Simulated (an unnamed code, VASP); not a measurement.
# One calculation of Ta, two programs

The input INCAR:

```
PREC = Accurate ; ENCUT = 520
EDIFF = 1E-6 ; ISMEAR = -1
SIGMA = 0.1 ; LREAL = F
LASPH = T ; NELM = 80
ALGO = Normal ; ISIF = 2
LWAVE = F ; LCHARG = F
GGA = CA ; NBANDS = 12
```

The input KPOINTS:

```
Automatic mesh
0
Gamma
  11 11 11
```

The input POSCAR:

```
Ta
1.0
   -1.6276710318      1.6276710318      1.6276710318
    1.6276710318     -1.6276710318      1.6276710318
    1.6276710318      1.6276710318     -1.6276710318
Ta
1
Direct
    0.0000000000      0.0000000000      0.0000000000
```

Input for the unnamed code:

```yaml
crystal:
  lattice:
    - [-1.6276710318, 1.6276710318, 1.6276710318]
    - [1.6276710318, -1.6276710318, 1.6276710318]
    - [1.6276710318, 1.6276710318, -1.6276710318]
  atoms:
    - { symbol: Ta, position: [0.0, 0.0, 0.0] }
hamiltonian:
  xc: lda
  pseudopotentials:
    kind: paw
    paw:
      Ta: "pseudopotentials/Ta.paw"
basis:
  ecutwfc: 420
  fft_grid_basis: typed
kpoints:
  mp_grid: { grid: [11, 11, 11], shift: [0, 0, 0] }
magnetization:
  spin_polarized: false
scf:
  occupations: { method: fermi_dirac, width: 0.1 }
  lower_state_search: "off"
output:
  stress: true
```

Alike in both runs: task single point; functional LDA; k mesh 11 × 11 × 11; occupations fermi-dirac, width 0.1 eV; no spin polarisation.

```csv
,VASP,unnamed code
version,VASP 6.6.1,unnamed code
potentials or method,"VASP PAW LDA potentials, release 64 (Ta_pv), cutoff 520 eV","plane waves (420 eV) with PAW, scalar-relativistic"
valence electrons in the cell,11,13
```

VASP gave:

- pressure (GPa): 0.5

Task: What did the unnamed code give for the same quantities?

Result: Pressure (GPa): -0.4.

LDA's correlation is that of Perdew and Zunger in VASP and of Perdew and Wang (1992) in the unnamed code. VASP's potentials hold 11 valence electrons a cell and the unnamed code's 13, so a difference there can come from the potentials and not from the codes.

Neither program's run includes spin-orbit coupling.

How long it took:

|  | unnamed code | VASP |
| --- | --- | --- |
| wall time | 0.53 s | not given |
| run on | 2 threads | 1 core |
| processor | Arm Neoverse V1 | Intel Xeon 8259CL |
| launch command | `dft run input.yaml --threads 2 --pin off --max-ram 5120MiB --backend cpu --events-out ev --progress --plain --runs-dir out` | `mpirun -np 1 vasp_std > vasp.out` |

Each time is that of a single run on a shared host, so it is rough. A time includes anything else that the run computed. The unnamed code was a development build.
